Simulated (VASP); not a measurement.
# Ga (I4/mmm) in VASP: relaxation of shape and atoms at fixed volume with r2SCAN

Aim: the relaxation of shape and atoms at fixed volume of Ga with r2SCAN.

Program: VASP 6.6.1. These are calculated values, not measurements. Logs are shortened: lines on timing, memory, paths and dates and some standing lists are left out, and cuts for length are marked.

## 1. The cell of the first run

Symmetry: I4/mmm, No. 139, tetragonal system. The conventional cell has a = 2.750 Å, b = 2.750 Å, c = 4.445 Å, α = 90.00°, β = 90.00°, γ = 90.00°. Within 3.6 Å of Ga (site symmetry 4/mmm) lie 12 Ga at 2.75 to 2.95 Å.

## 2. Relaxation of shape and atoms at fixed volume, r2SCAN (16.81 Å³/atom)

POSCAR

```
Ga
1.0
   -1.3749955480      1.3749955480      2.2223475783
    1.3749955480     -1.3749955480      2.2223475783
    1.3749955480      1.3749955480     -2.2223475783
Ga
1
Direct
    0.0000000000      0.0000000000      0.0000000000
```

INCAR.step1

```
PREC = Accurate
ENCUT = 600
ISMEAR = 0
SIGMA = 0.1
LREAL = False
LASPH = True
NELM = 60
GGA = PE
ALGO = Normal
EDIFF = 1E-4
LWAVE = True
LCHARG = False
```

INCAR.step2

```
PREC = Accurate
ENCUT = 600
EDIFF = 1E-6
ISMEAR = 0
SIGMA = 0.1
LREAL = False
LASPH = True
NELM = 60
ALGO = Normal
ISIF = 4
LWAVE = False
LCHARG = False
METAGGA = R2SCAN
LMIXTAU = True
IBRION = 2
NSW = 50
EDIFFG = -0.01
ISTART = 1
```

KPOINTS

```
Automatic mesh
0
Gamma
  20 20 20
```

Potentials or basis: VASP PAW PBE potentials, release 64 (Ga_d).

Launch:

```bash
$ cat potpaw_PBE.64/Ga_d/POTCAR > POTCAR
$ cp INCAR.step1 INCAR
$ mpirun -np 1 vasp_std > vasp.out
$ cp INCAR.step2 INCAR
$ mpirun -np 1 vasp_std > vasp.out
```

OUTCAR:

```text
PREC = Accurate
   ENCUT = 600
   EDIFF = 1E-6
   ISMEAR = 0
   LREAL = False
   LASPH = True
   NELM = 60
   ISIF = 4
   METAGGA = R2SCAN
   IBRION = 2
   NSW = 50
   EDIFFG = -0.01
   ISTART = 1

 ion  position               nearest neighbor table
   1  0.000  0.000  0.000-

  LATTYP: Found a body centered tetragonal cell.
 ALAT       =     2.7499910960
 C/A-ratio  =     1.6162580174

  Lattice vectors:

 A1 = (  -1.3749955480,   1.3749955480,   2.2223475783)
 A2 = (   1.3749955480,  -1.3749955480,   2.2223475783)
 A3 = (   1.3749955480,   1.3749955480,  -2.2223475783)

Analysis of symmetry for initial positions (statically):
=====================================================================
 Subroutine PRICEL returns:
 Original cell was already a primitive cell.

 Routine SETGRP: Setting up the symmetry group for a
 body centered tetragonal supercell.

 Subroutine GETGRP returns: Found 16 space group operations
 (whereof 16 operations were pure point group operations)
 out of a pool of 16 trial point group operations.

The static configuration has the point symmetry D_4h.

Analysis of symmetry for dynamics (positions and initial velocities):
=====================================================================
 Subroutine PRICEL returns:
 Original cell was already a primitive cell.

 Routine SETGRP: Setting up the symmetry group for a
 body centered tetragonal supercell.

 Subroutine GETGRP returns: Found 16 space group operations
 (whereof 16 operations were pure point group operations)
 out of a pool of 16 trial point group operations.

The dynamic configuration has the point symmetry D_4h.

 Subroutine INISYM returns: Found 16 space group operations
 (whereof 16 operations are pure point group operations),
 and found     1 'primitive' translations

----------------------------------------------------------------------------------------

                                     Primitive cell

  volume of cell :      16.8064

  direct lattice vectors                    reciprocal lattice vectors
    -1.374995548  1.374995548  2.222347578     0.000000000  0.363637541  0.224987308
     1.374995548 -1.374995548  2.222347578     0.363637541  0.000000000  0.224987308
     1.374995548  1.374995548 -2.222347578     0.363637541  0.363637541  0.000000000

  length of vectors
     2.952973802  2.952973802  2.952973802     0.427611448  0.427611448  0.514261142

  position of ions in fractional coordinates (direct lattice)
     0.000000000  0.000000000  0.000000000

  ion indices of the primitive-cell ions
   primitive index   ion index
                 1           1

----------------------------------------------------------------------------------------

 KPOINTS: Automatic mesh

Automatic generation of k-mesh.
 Grid dimensions read from file:
 generate k-points for:   20   20   20

 Generating k-lattice:

  Cartesian coordinates                     Fractional coordinates (reciprocal lattice)
     0.000000000  0.018181877  0.011249365     0.050000000 -0.000000000  0.000000000
     0.018181877  0.000000000  0.011249365    -0.000000000  0.050000000  0.000000000
     0.018181877  0.018181877  0.000000000     0.000000000  0.000000000  0.050000000

  Length of vectors
     0.021380572  0.021380572  0.025713057

  Shift w.r.t. Gamma in fractional coordinates (k-lattice)
     0.000000000  0.000000000  0.000000000

 Subroutine IBZKPT returns following result:
 ===========================================

 Found    641 irreducible k-points:

 Following reciprocal coordinates:
            Coordinates               Weight
  0.000000  0.000000  0.000000      1.000000
  0.050000 -0.000000  0.000000      8.000000
[... 41 lines left out ...]
   EDIFF  = 0.1E-05   stopping-criterion for ELM
   LREAL  =      F    real-space projection
   EDIFFG = -.1E-01   stopping-criterion for IOM
   NSW    =     50    number of steps for IOM
   IBRION =      2    ionic relax: 0-MD 1-quasi-New 2-CG
   NFREE  =      1    steps in history (QN), initial steepest desc. (CG)
   ISIF   =      4    stress and relaxation
   ISYM   =      2    0-nonsym 1-usesym 2-fastsym
   POTIM  = 0.5000    time-step for ionic-motion
   TEBEG  =    0.0;   TEEND  =   0.0 temperature during run
   PSTRESS=    0.0 pullay stress
   NELECT =      13.0000    total number of electrons
   NUPDOWN=      -1.0000    fix difference up-down
   EMIN   =  10.00;   EMAX   =-10.00  energy-range for DOS
   EFERMI =   0.00;   METHOD = LEGACY
   ISMEAR =     0;   SIGMA  =   0.10  broadening in eV -4-tet -1-fermi 0-gaus
   EFERMI_NEDOS =   21; number of points for ismear=-14 and -15
   IALGO  =     38    algorithm
   IMIX   =      4    mixing-type and parameters
     AMIX     =   0.40;   BMIX     =  1.00
     AMIX_MAG =   1.60;   BMIX_MAG =  1.00
  volume/ion in A,a.u.               =      16.81       113.42
  Fermi-wavevector in a.u.,A,eV,Ry     =   1.502788  2.839858 30.727020  2.258372
  Thomas-Fermi vector in A             =   2.613983
   LORBIT       =      0    0 simple, 1 ext, 2 COOP (PROOUT), +10 PAW based schemes
   METAGGA = R2SCAN    functional components
   LHFCALC =     F    Hartree Fock is set to
   AEXX    =    0.0000 exact exchange contribution
   IVDW    =     0    specifies the selected vdW correction
   LEPSILON=     F    determine dielectric tensor
   LRPA    =     F    only Hartree local field effects (RPA)
 conjugate gradient relaxation of ions
 non-spin polarized calculation
 Gauss-broadening in eV      SIGMA  =   0.10
  energy-cutoff  :      600.00
  volume of cell :       16.81
 maximum number of plane-waves:       578
   NGX = 11   NGY = 11   NGZ = 11

--------------------------------------- Ionic step        1  -------------------------------------------

 number of electron      13.0000007 magnetization

 Free energy of the ion-electron system (eV)
  ---------------------------------------------------
  ext. energy  EPLUGINS =         0.00000000
  ---------------------------------------------------
  free energy    TOTEN  =       -11.29735543 eV

  energy without entropy =      -11.29558384  energy(sigma->0) =      -11.29646964

------------------------ aborting loop because EDIFF is reached ----------------------------------------

  FORCE on cell =-STRESS in cart. coord.  units (eV):
  Direction    XX          YY          ZZ          XY          YZ          ZX
  --------------------------------------------------------------------------------------
  -------------------------------------------------------------------------------------
  Total        0.4499620      0.4499620      0.4202677      0.0000000      0.0000000      0.0000000
  in kB       42.8955091     42.8955091     40.0647165      0.0000000      0.0000000      0.0000000
  external PRESSURE =      41.9519116 kB  Pullay stress =       0.0000000 kB

 VOLUME and BASIS-vectors are now :
 -----------------------------------------------------------------------------
  energy-cutoff  :      600.00
  volume of cell :       16.81
      direct lattice vectors                 reciprocal lattice vectors
    -1.374995548  1.374995548  2.222347578     0.000000000  0.363637541  0.224987308
     1.374995548 -1.374995548  2.222347578     0.363637541  0.000000000  0.224987308
     1.374995548  1.374995548 -2.222347578     0.363637541  0.363637541  0.000000000

 POSITION                                       TOTAL-FORCE (eV/Angst)
 -----------------------------------------------------------------------------------
      0.00000      0.00000      0.00000         0.000000     -0.000000      0.000000
 -----------------------------------------------------------------------------------
    total drift:                                0.000000      0.000000      0.000000

  FREE ENERGIE OF THE ION-ELECTRON SYSTEM (eV)
  ---------------------------------------------------
  free  energy   TOTEN  =       -11.2973554335 eV

  energy  without entropy=      -11.2955838420  energy(sigma->0) =      -11.29646964

--------------------------------------- Ionic step        2  -------------------------------------------

 number of electron      13.0000007 magnetization

 Free energy of the ion-electron system (eV)
  ---------------------------------------------------
  ext. energy  EPLUGINS =         0.00000000
  ---------------------------------------------------
  free energy    TOTEN  =       -11.29737592 eV

  energy without entropy =      -11.29560819  energy(sigma->0) =      -11.29649205

 E-fermi :   6.6458     XC(G=0): -12.8606

 val. band max:        6.6434452084   @ k =  -0.4500   0.4500   0.2000
 cond. band min:       6.6542976602   @ k =  -0.2500   0.5000   0.2500
 fundamental gap:      0.0108524518
 Fermi energy:         6.6457518504

 k-point     1 :       0.0000    0.0000    0.0000
  band No.  band energies     occupation
      1      -9.1095      2.00000
      2      -8.9321      2.00000
      3      -8.9321      2.00000
      4      -8.9265      2.00000
      5      -8.7397      2.00000
      6      -6.0239      2.00000
      7      20.9517      0.00000
      8      20.9518      0.00000
      9      21.0503      0.00000
     10      24.1335      0.00000
[... 287 lines left out ...]
 k-point    24 :      -0.3500    0.0500   -0.0000
  band No.  band energies     occupation
      1      -9.0843      2.00000
      2      -9.0380      2.00000
      3      -8.8960      2.00000
      4      -8.7666      2.00000
      5      -8.7290      2.00000
      6      -2.5189      2.00000
      7       7.3709      0.00000
      8      16.1716      0.00000
      9      19.5566      0.00000
     10      21.2760      0.00000

 [... further k-points ...]
[... 5 lines left out ...]
  --------------------------------------------------------------------------------------
  -------------------------------------------------------------------------------------
  Total        0.4442587      0.4442587      0.4307449      0.0000000      0.0000000      0.0000000
  in kB       42.3518042     42.3518042     41.0635164      0.0000000      0.0000000      0.0000000
  external PRESSURE =      41.9223749 kB  Pullay stress =       0.0000000 kB

 VOLUME and BASIS-vectors are now :
 -----------------------------------------------------------------------------
  energy-cutoff  :      600.00
  volume of cell :       16.81
      direct lattice vectors                 reciprocal lattice vectors
    -1.375652435  1.375652435  2.220225701     0.000000000  0.363463901  0.225202330
     1.375652435 -1.375652435  2.220225701     0.363463901  0.000000000  0.225202330
     1.375652435  1.375652435 -2.220225701     0.363463901  0.363463901  0.000000000

 POSITION                                       TOTAL-FORCE (eV/Angst)
 -----------------------------------------------------------------------------------
      0.00000      2.75130      0.00000         0.000000     -0.000000     -0.000000
 -----------------------------------------------------------------------------------
    total drift:                               -0.000000     -0.000000      0.000000

  FREE ENERGIE OF THE ION-ELECTRON SYSTEM (eV)
  ---------------------------------------------------
  free  energy   TOTEN  =       -11.2973759171 eV

  energy  without entropy=      -11.2956081886  energy(sigma->0) =      -11.29649205

 reached required accuracy - stopping structural energy minimisation
```

It took 10 min on 1 thread of Intel Xeon 8259CL, shared host; peak memory 0.26 GiB.

What came out:

* Free energy: -11.2974 eV
* Energy gained by relaxing: 0.0 meV/atom
* Ionic steps: 2
* Pressure after relaxing: 4.2 GPa
* Band gap on the k mesh: zero (an odd number of electrons rules out a gap without spin polarisation)

Final structure:
```yaml
crystal:
  lattice:
    - [-1.37565, 1.37565, 2.22023]
    - [1.37565, -1.37565, 2.22023]
    - [1.37565, 1.37565, -2.22023]
  atoms:
    - { symbol: Ga, position: [0.00000, 0.00000, 0.00000] }
```

Caveat: the PAW data sets were made with another functional, which shifts forces and pressure a little.
